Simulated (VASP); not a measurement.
A run of VASP 6.6.1 is set up as follows.

INCAR

```
PREC = Accurate
ENCUT = 520
EDIFF = 1E-7
ISMEAR = 0
SIGMA = 0.01
LREAL = F
LASPH = T
NELM = 60
ALGO = Normal
ISIF = 2
LWAVE = F
LCHARG = T
LDIPOL = T
IDIPOL = 3
DIPOL = 0.5 0.5 0.317
GGA = PE
LELF = T
LVHAR = T
LVACPOTAV = T
NBANDS = 15
```

File KPOINTS:

```
Automatic mesh
0
Gamma
  12 12 1
```

The input POSCAR:

```
SiSO
1.0
    2.9902932299      0.0000000000      0.0000000000
   -1.4951466149      2.5896699019      0.0000000000
    0.0000000000      0.0000000000     28.4059763536
Si O S
1 1 1
Direct
    0.0000000000      0.0000000000      0.3227333568
    0.3333333333      0.6666666667      0.3529197304
    0.6666666667      0.3333333333      0.2748511188
```

Potentials or basis: VASP PAW PBE potentials, release 64 (Si, O, S).

Launch:

```bash
$ cat potpaw_PBE.64/Si/POTCAR potpaw_PBE.64/O/POTCAR potpaw_PBE.64/S/POTCAR > POTCAR
$ mpirun -np 1 vasp_std > vasp.out
```

Question: Estimate the largest force.

Answer: 0.369 eV/Å.

Question: What does it give for the band gap on the k mesh?

Answer: 1.34 eV.

Forces on the atoms (eV/Å):
```
Si   0.000  0.000 -0.015
O    0.000  0.000  0.369
S    0.000  0.000 -0.354
```

The PBE single point behind this (3 atoms in its input) took 1.7 min (wall time) on one MPI rank of Intel Xeon Platinum 8488C (Sapphire Rapids). The host was shared, so the time is rough.
